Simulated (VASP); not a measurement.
# TiAl2 (Pmma) in VASP: single point with PBEsol

Aim: the single point of TiAl2 with PBEsol.

Everything below comes from runs of VASP 6.6.1. Logs are shortened: lines on timing, memory, paths and dates and some standing lists are left out, and cuts for length are marked.

## 1. The cell of the first run

Symmetry: Pmma, No. 51, orthorhombic system. The conventional cell has a = 3.901 Å, b = 3.972 Å, c = 13.553 Å, α = 90.00°, β = 90.00°, γ = 90.00°. Ti (site symmetry mm2) has 10 Al at 2.71 to 2.86 Å and 2 Ti at 2.99 Å within 3.6 Å. Ti (site symmetry mm2) has 8 Al at 2.71 to 2.79 Å within 3.6 Å. Within 3.6 Å of Al (site symmetry mm2) lie 4 Ti at 2.71 Å and 8 Al at 2.78 to 2.88 Å. Within 3.6 Å of Al (site symmetry mm2) lie 6 Al at 2.69 to 2.88 Å and 6 Ti at 2.79 to 2.86 Å. Within 3.7 Å of Al (site symmetry mm2) lie 4 Ti at 2.79 Å and 4 Al at 2.85 to 2.88 Å. Al (site symmetry mm2) has 4 Ti at 2.74 Å and 8 Al at 2.78 to 2.85 Å within 3.6 Å.

## 2. Single point, PBEsol (the distance across one plane changed)

Input file INCAR:

```
SYSTEM = TiAl2
  PREC = Accurate
  ENCUT = 520
  EDIFF = 1E-6
  ISMEAR = 0
  SIGMA = 0.15
  LREAL = .FALSE.
  LASPH = .TRUE.
  NELM = 60
  ALGO = Fast
  ISIF = 2
  LWAVE = .FALSE.
  LCHARG = .TRUE.
  GGA = PS
  LELF = .TRUE.
  LVHAR = .TRUE.
  NBANDS = 48
```

Input file KPOINTS:

```
Automatic mesh
0
G
  12 12 4
  0 0 0
```

Input file POSCAR:

```
TiAl2
1.0
   -3.9006678793      0.0000000000      0.0000000000
    0.0000000000      0.0000000000     -3.9724249782
    0.0000000000    -13.5525533426      0.0000000000
Ti Al
4 8
Direct
    0.0000000000      0.0000000000      0.3612594527
    0.5000000000      0.0000000000      0.8059193274
    0.0000000000      0.0000000000      0.0834004220
    0.5000000000      0.0000000000      0.5280602967
    1.0000000000      0.0000000000      0.6669898121
    0.5000000000      0.0000000000      0.2223299374
    0.0000000000      0.5000000000      0.5132230819
    0.5000000000      0.5000000000      0.0685632072
    0.0000000000      0.5000000000      0.8207565422
    0.5000000000      0.5000000000      0.3760966675
    0.0000000000      0.5000000000      0.2223299374
    0.5000000000      0.5000000000      0.6669898121
```

Potentials or basis: VASP PAW PBE potentials, release 64 (Ti_sv, Al).

Launch:

```
$ cat potpaw_PBE.64/Ti_sv/POTCAR potpaw_PBE.64/Al/POTCAR > POTCAR
$ mpirun -np 1 vasp_std > vasp.out
```

OUTCAR:

```text
SYSTEM = TiAl2
   PREC = Accurate
   ENCUT = 520
   EDIFF = 1E-6
   ISMEAR = 0
   LREAL = .FALSE.
   LASPH = .TRUE.
   NELM = 60
   ISIF = 2
   GGA = PS

 ion  position               nearest neighbor table
   1  0.000  0.000  0.361-   6 2.71   6 2.71  11 2.74  11 2.74  10 2.79  10 2.79  10 2.79  10 2.79
                             7 2.86   7 2.86
   2  0.500  0.000  0.806-   5 2.71   5 2.71  12 2.74  12 2.74   9 2.79   9 2.79   9 2.79   9 2.79

   3  0.000  0.000  0.083-   6 2.71   6 2.71  11 2.74  11 2.74   8 2.79   8 2.79   8 2.79   8 2.79

   4  0.500  0.000  0.528-   5 2.71   5 2.71  12 2.74  12 2.74   7 2.79   7 2.79   7 2.79   7 2.79
                            10 2.86  10 2.86
   5  0.000  0.000  0.667-   2 2.71   2 2.71   4 2.71   4 2.71  12 2.78  12 2.78  12 2.78  12 2.78
                             9 2.88   9 2.88   7 2.88   7 2.88
   6  0.500  0.000  0.222-   1 2.71   1 2.71   3 2.71   3 2.71  11 2.78  11 2.78  11 2.78  11 2.78
                            10 2.88  10 2.88   8 2.88   8 2.88
   7  0.000  0.500  0.513-  10 2.69  10 2.69   4 2.79   4 2.79   4 2.79   4 2.79  12 2.85  12 2.85
                             1 2.86   1 2.86   5 2.88   5 2.88
   8  0.500  0.500  0.069-   3 2.79   3 2.79   3 2.79   3 2.79  11 2.85  11 2.85   6 2.88   6 2.88

   9  0.000  0.500  0.821-   2 2.79   2 2.79   2 2.79   2 2.79  12 2.85  12 2.85   5 2.88   5 2.88

  10  0.500  0.500  0.376-   7 2.69   7 2.69   1 2.79   1 2.79   1 2.79   1 2.79  11 2.85  11 2.85
                             4 2.86   4 2.86   6 2.88   6 2.88
  11  0.000  0.500  0.222-   1 2.74   1 2.74   3 2.74   3 2.74   6 2.78   6 2.78   6 2.78   6 2.78
                            10 2.85  10 2.85   8 2.85   8 2.85
  12  0.500  0.500  0.667-   2 2.74   2 2.74   4 2.74   4 2.74   5 2.78   5 2.78   5 2.78   5 2.78
                             9 2.85   9 2.85   7 2.85   7 2.85

  LATTYP: Found a simple orthorhombic cell.
 ALAT       =     3.9006678793
 B/A-ratio  =     1.0183961058
 C/A-ratio  =     3.4744186796

  Lattice vectors:

 A1 = (  -3.9006678793,   0.0000000000,   0.0000000000)
 A2 = (   0.0000000000,   0.0000000000,  -3.9724249782)
 A3 = (   0.0000000000, -13.5525533426,   0.0000000000)

Analysis of symmetry for initial positions (statically):
=====================================================================
 Subroutine PRICEL returns:
 Original cell was already a primitive cell.

 Routine SETGRP: Setting up the symmetry group for a
 simple orthorhombic supercell.

 Subroutine GETGRP returns: Found  8 space group operations
 (whereof  4 operations were pure point group operations)
 out of a pool of  8 trial point group operations.

The static configuration has the point symmetry C_2v.
 The point group associated with its full space group is D_2h.

Analysis of symmetry for dynamics (positions and initial velocities):
=====================================================================
 Subroutine PRICEL returns:
 Original cell was already a primitive cell.

 Routine SETGRP: Setting up the symmetry group for a
 simple orthorhombic supercell.

 Subroutine GETGRP returns: Found  8 space group operations
 (whereof  4 operations were pure point group operations)
 out of a pool of  8 trial point group operations.

The dynamic configuration has the point symmetry C_2v.
 The point group associated with its full space group is D_2h.

 Subroutine INISYM returns: Found  8 space group operations
 (whereof  4 operations are pure point group operations),
 and found     1 'primitive' translations

----------------------------------------------------------------------------------------

                                     Primitive cell

  volume of cell :     209.9983

  direct lattice vectors                    reciprocal lattice vectors
    -3.900667879  0.000000000  0.000000000    -0.256366353  0.000000000  0.000000000
     0.000000000  0.000000000 -3.972424978     0.000000000  0.000000000 -0.251735402
     0.000000000-13.552553343  0.000000000     0.000000000 -0.073786834  0.000000000

  length of vectors
     3.900667879  3.972424978 13.552553343     0.256366353  0.251735402  0.073786834

  position of ions in fractional coordinates (direct lattice)
     0.000000000  0.000000000  0.361259453
     0.500000000  0.000000000  0.805919327
     0.000000000  0.000000000  0.083400422
     0.500000000  0.000000000  0.528060297
     0.000000000  0.000000000  0.666989812
     0.500000000  0.000000000  0.222329937
     0.000000000  0.500000000  0.513223082
     0.500000000  0.500000000  0.068563207
     0.000000000  0.500000000  0.820756542
     0.500000000  0.500000000  0.376096668
     0.000000000  0.500000000  0.222329937
     0.500000000  0.500000000  0.666989812

  ion indices of the primitive-cell ions
   primitive index   ion index
                 1           1
                 2           2
                 3           3
                 4           4
                 5           5
                 6           6
                 7           7
                 8           8
                 9           9
                10          10
                11          11
                12          12

----------------------------------------------------------------------------------------

 KPOINTS: Automatic mesh

Automatic generation of k-mesh.
 Grid dimensions read from file:
 generate k-points for:   12   12    4

 Generating k-lattice:

  Cartesian coordinates                     Fractional coordinates (reciprocal lattice)
    -0.021363863  0.000000000  0.000000000     0.083333333  0.000000000  0.000000000
     0.000000000  0.000000000 -0.020977950     0.000000000  0.083333333  0.000000000
     0.000000000 -0.018446708  0.000000000     0.000000000  0.000000000  0.250000000

  Length of vectors
     0.021363863  0.020977950  0.018446708

  Shift w.r.t. Gamma in fractional coordinates (k-lattice)
     0.000000000  0.000000000  0.000000000

 Subroutine IBZKPT returns following result:
 ===========================================

 Found    147 irreducible k-points:

 Following reciprocal coordinates:
            Coordinates               Weight
  0.000000  0.000000  0.000000      1.000000
  0.083333  0.000000  0.000000      2.000000
  0.166667  0.000000  0.000000      2.000000
  0.250000  0.000000  0.000000      2.000000
  0.333333  0.000000  0.000000      2.000000
  0.416667  0.000000  0.000000      2.000000
[... 16 lines left out ...]
  0.083333  0.250000  0.000000      4.000000
  0.166667  0.250000  0.000000      4.000000
 [... further k-points ...]
   k-points           NKPTS =    147   k-points in BZ     NKDIM =    147   number of bands    NBANDS=     48
   number of dos      NEDOS =    301   number of ions     NIONS =     12
   total plane-waves  NPLWV =  97200
   dimension x,y,z NGX =    30 NGY =   30 NGZ =  108
   dimension x,y,z NGXF=    60 NGYF=   60 NGZF=  216
   ions per type =               4   8
   NGX,Y,Z   is equivalent  to a cutoff of  12.79, 12.55, 13.25 a.u.
   NGXF,Y,Z  is equivalent  to a cutoff of  25.57, 25.11, 26.50 a.u.
 SYSTEM =  TiAl2
   PREC   = accura    normal or accurate (medium, high low for compatibility)
   ISTART =      0    job   : 0-new  1-cont  2-samecut
   ICHARG =      2    charge: 1-file 2-atom 10-const
   ISPIN  =      1    spin polarized calculation?
   LNONCOLLINEAR =      F non collinear calculations
   LSORBIT =      F    spin-orbit coupling
   LASPH  =      T    aspherical Exc in radial PAW
   ENCUT  =  520.0 eV  38.22 Ry    6.18 a.u.   7.25  7.39 25.20*2*pi/ulx,y,z
   NELM   =     60;   NELMIN=  2; NELMDL= -5     # of ELM steps
   EDIFF  = 0.1E-05   stopping-criterion for ELM
   LREAL  =      F    real-space projection
   EDIFFG = 0.1E-04   stopping-criterion for IOM
   NSW    =      0    number of steps for IOM
   IBRION =     -1    ionic relax: 0-MD 1-quasi-New 2-CG
   NFREE  =      0    steps in history (QN), initial steepest desc. (CG)
   ISIF   =      2    stress and relaxation
   ISYM   =      2    0-nonsym 1-usesym 2-fastsym
   POTIM  = 0.5000    time-step for ionic-motion
   TEBEG  =    0.0;   TEEND  =   0.0 temperature during run
   PSTRESS=    0.0 pullay stress
   NELECT =      72.0000    total number of electrons
   NUPDOWN=      -1.0000    fix difference up-down
   EMIN   =  10.00;   EMAX   =-10.00  energy-range for DOS
   EFERMI =   0.00;   METHOD = LEGACY
   ISMEAR =     0;   SIGMA  =   0.15  broadening in eV -4-tet -1-fermi 0-gaus
   EFERMI_NEDOS =   21; number of points for ismear=-14 and -15
   IALGO  =     68    algorithm
   IMIX   =      4    mixing-type and parameters
     AMIX     =   0.40;   BMIX     =  1.00
     AMIX_MAG =   1.60;   BMIX_MAG =  1.00
  volume/ion in A,a.u.               =      17.50       118.09
  Fermi-wavevector in a.u.,A,eV,Ry     =   1.145813  2.165273 17.862917  1.312887
  Thomas-Fermi vector in A             =   2.282500
   LORBIT       =      0    0 simple, 1 ext, 2 COOP (PROOUT), +10 PAW based schemes
   GGA     = PS    functional components
   LHFCALC =     F    Hartree Fock is set to
   AEXX    =    0.0000 exact exchange contribution
   IVDW    =     0    specifies the selected vdW correction
   LEPSILON=     F    determine dielectric tensor
   LRPA    =     F    only Hartree local field effects (RPA)
 non-spin polarized calculation
 RMM-DIIS sequential band-by-band and
 Gauss-broadening in eV      SIGMA  =   0.15
  energy-cutoff  :      520.00
  volume of cell :      210.00
 maximum number of plane-waves:      5704
 NGX is ok and might be reduce to    30

 number of electron      71.9999984 magnetization

 Free energy of the ion-electron system (eV)
  ---------------------------------------------------
  ext. energy  EPLUGINS =         0.00000000
  ---------------------------------------------------
  free energy    TOTEN  =       -68.82697229 eV

  energy without entropy =      -68.75553223  energy(sigma->0) =      -68.79125226

 E-fermi :   7.2978     XC(G=0): -10.4440

 val. band max:        7.2970818676   @ k =   0.2500   0.4167   0.0000
 cond. band min:       7.2988305844   @ k =   0.2500   0.4167   0.2500
 fundamental gap:      0.0017487168
 Fermi energy:         7.2977956614

 k-point     1 :       0.0000    0.0000    0.0000
  band No.  band energies     occupation
      1     -49.3410      2.00000
      2     -49.3409      2.00000
      3     -49.1493      2.00000
      4     -49.1191      2.00000
      5     -25.8393      2.00000
      6     -25.8352      2.00000
[... 40 lines left out ...]
     47       8.9357      0.00000
     48       9.4834      0.00000

 k-point     2 :       0.0833    0.0000    0.0000
  band No.  band energies     occupation
      1     -49.3410      2.00000
      2     -49.3408      2.00000
      3     -49.1487      2.00000
      4     -49.1195      2.00000
      5     -25.8391      2.00000
      6     -25.8352      2.00000
[... 40 lines left out ...]
     47       9.1245      0.00000
     48       9.1953      0.00000

 k-point     3 :       0.1667    0.0000    0.0000
  band No.  band energies     occupation
      1     -49.3408      2.00000
      2     -49.3406      2.00000
      3     -49.1470      2.00000
      4     -49.1208      2.00000
      5     -25.8385      2.00000
      6     -25.8350      2.00000
[... 40 lines left out ...]
     47       8.9245      0.00000
     48       9.8337      0.00000

 k-point     4 :       0.2500    0.0000    0.0000
  band No.  band energies     occupation
      1     -49.3406      2.00000
      2     -49.3404      2.00000
      3     -49.1444      2.00000
      4     -49.1230      2.00000
      5     -25.8377      2.00000
      6     -25.8349      2.00000
[... 958 lines left out ...]
     47       9.0944      0.00000
     48       9.8782      0.00000

 k-point    23 :       0.0833    0.2500    0.0000
  band No.  band energies     occupation
      1     -49.3406      2.00000
      2     -49.3404      2.00000
      3     -49.1483      2.00000
      4     -49.1191      2.00000
      5     -25.8383      2.00000
      6     -25.8344      2.00000
[... 40 lines left out ...]
     47       9.1359      0.00000
     48       9.6230      0.00000

 k-point    24 :       0.1667    0.2500    0.0000
  band No.  band energies     occupation
      1     -49.3405      2.00000
      2     -49.3403      2.00000
      3     -49.1466      2.00000
      4     -49.1205      2.00000
      5     -25.8378      2.00000
      6     -25.8343      2.00000
[... 40 lines left out ...]
     47       9.1573      0.00000
     48       9.3942      0.00000

 [... further k-points ...]
[... 5 lines left out ...]
  --------------------------------------------------------------------------------------
  -------------------------------------------------------------------------------------
  Total       -3.2521645     -5.5271073     -3.6656974      0.0000000      0.0000000      0.0000000
  in kB      -24.8123151    -42.1689393    -27.9673549      0.0000000      0.0000000      0.0000000
  external PRESSURE =     -31.6495364 kB  Pullay stress =       0.0000000 kB

 VOLUME and BASIS-vectors are now :
 -----------------------------------------------------------------------------
  energy-cutoff  :      520.00
  volume of cell :      210.00
      direct lattice vectors                 reciprocal lattice vectors
    -3.900667879  0.000000000  0.000000000    -0.256366353  0.000000000  0.000000000
     0.000000000  0.000000000 -3.972424978     0.000000000  0.000000000 -0.251735402
     0.000000000-13.552553343  0.000000000     0.000000000 -0.073786834  0.000000000

 POSITION                                       TOTAL-FORCE (eV/Angst)
 -----------------------------------------------------------------------------------
      0.00000     -4.89599      0.00000         0.000000     -0.044283      0.000000
     -1.95033    -10.92226      0.00000         0.000000     -0.169861      0.000000
      0.00000     -1.13029      0.00000         0.000000      0.169861      0.000000
     -1.95033     -7.15657      0.00000         0.000000      0.044283      0.000000
      0.00000     -9.03942      0.00000         0.000000     -0.218913      0.000000
     -1.95033     -3.01314      0.00000         0.000000      0.218913      0.000000
      0.00000     -6.95548     -1.98621         0.000000     -0.047486      0.000000
     -1.95033     -0.92921     -1.98621         0.000000      0.622134      0.000000
      0.00000    -11.12335     -1.98621         0.000000     -0.622134      0.000000
     -1.95033     -5.09707     -1.98621         0.000000      0.047486      0.000000
      0.00000     -3.01314     -1.98621         0.000000      0.255737      0.000000
     -1.95033     -9.03942     -1.98621         0.000000     -0.255737      0.000000
 -----------------------------------------------------------------------------------
    total drift:                               -0.000000      0.000008     -0.000000

  FREE ENERGIE OF THE ION-ELECTRON SYSTEM (eV)
  ---------------------------------------------------
  free  energy   TOTEN  =       -68.8269722890 eV

  energy  without entropy=      -68.7555322316  energy(sigma->0) =      -68.79125226
```

It took 2.3 h on 1 thread of Oxide Virtual Turin-like, shared host; peak memory 1 GiB.

Results:

```yaml
Free_energy: -68.8270 eV
Pressure: -3.2 GPa
Largest_force: 0.622 eV/Å
Band_gap_on_the_k_mesh: zero (bands 36 and 37 overlap by 0.96 eV)
```

Forces on the atoms (eV/Å):
```
Ti   0.000 -0.044  0.000
Ti   0.000 -0.170  0.000
Ti   0.000  0.170  0.000
Ti   0.000  0.044  0.000
Al   0.000 -0.219  0.000
Al   0.000  0.219  0.000
Al   0.000 -0.047  0.000
Al   0.000  0.622  0.000
Al   0.000 -0.622  0.000
Al   0.000  0.047  0.000
Al   0.000  0.256  0.000
Al   0.000 -0.256  0.000
```

Stress tensor (GPa, compression positive):
```
-2.48  0.00  0.00
 0.00 -4.22  0.00
 0.00  0.00 -2.80
```

Levels at points of the mesh, in eV from the Fermi level:
| k point | band 32 | band 33 | band 34 | band 35 | band 36 | band 37 | band 38 | band 39 | band 40 | band 41 |
| --- | --- | --- | --- | --- | --- | --- | --- | --- | --- | --- |
| (0.00, 0.00, 0.00) | -0.80 | -0.72 | -0.53 | 0.28 | 0.63 | 0.65 | 0.70 | 0.74 | 0.74 | 0.78 |
| (0.50, 0.00, 0.00) | -1.10 | -0.86 | -0.86 | -0.45 | -0.45 | 0.96 | 0.96 | 1.14 | 1.15 | 1.38 |
| (0.00, 0.50, 0.00) | -0.81 | -0.72 | -0.34 | -0.14 | 0.03 | 0.45 | 0.83 | 1.15 | 1.19 | 1.29 |
| (0.50, 0.50, 0.00) | -1.91 | -1.13 | -1.13 | -0.39 | -0.39 | -0.29 | -0.29 | 0.53 | 0.53 | 1.25 |
| (0.00, 0.00, 0.50) | -0.94 | -0.72 | -0.53 | 0.29 | 0.59 | 0.71 | 0.72 | 0.77 | 0.81 | 0.82 |
| (0.50, 0.00, 0.50) | -1.07 | -0.89 | -0.89 | -0.41 | -0.41 | 0.93 | 0.93 | 1.20 | 1.20 | 1.24 |
| (0.00, 0.50, 0.50) | -0.70 | -0.62 | -0.38 | -0.18 | 0.09 | 0.54 | 0.71 | 1.10 | 1.14 | 1.26 |
| (0.50, 0.50, 0.50) | -1.59 | -1.24 | -1.24 | -0.64 | -0.64 | -0.29 | -0.29 | 0.71 | 0.71 | 1.24 |

Caveat: the cell differs from its parent crystal (the distance across one plane changed); the cell stands under tension; the PAW data sets were made with another functional, which shifts forces and pressure a little.
